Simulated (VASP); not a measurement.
A run of VASP 6.6.1 is set up as follows.

File INCAR:

```
  ALGO = Normal
  EDIFF = 1E-6
  ENCUT = 600
  GGA_COMPAT = F
  ISIF = 2
  ISMEAR = 1
  LASPH = T
  LCHARG = T
  LELF = T
  LREAL = F
  LVHAR = T
  LWAVE = F
  NBANDS = 16
  NELM = 120
  PREC = Accurate
  SIGMA = 0.05
```

KPOINTS

```
k-points
0
Gamma
  12 12 12
```

POSCAR

```
TiN
1.0
    0.0000000000      2.1605595707      2.1605595707
    2.1605595707      0.0000000000      2.1605595707
    2.1605595707      2.1605595707      0.0000000000
Ti N
1 1
Direct
    0.0000000000      0.0000000000      0.0000000000
    0.5000000000      0.5000000000      0.5000000000
```

Potentials or basis: VASP PAW LDA potentials, release 64 (Ti_sv, N).

Command:

```sh
$ cat potpaw_LDA.64/Ti_sv/POTCAR potpaw_LDA.64/N/POTCAR > POTCAR
$ mpirun -np 1 vasp_std > vasp.out
```

(1) What does it give for the pressure?

(2) Estimate the band gap on the k mesh.

Answers

(1) -26.3 GPa.

(2) zero (an odd number of electrons rules out a gap without spin polarisation).

Caveat: the cell stands under tension; an odd number of electrons without spin polarisation forces a metal; a magnetic or distorted state may lie lower.

Cost: the LDA single point behind this (2 atoms in its input) took 20 s on one MPI rank of Intel Xeon 8481C. The host was shared with other jobs, which can slow a run.
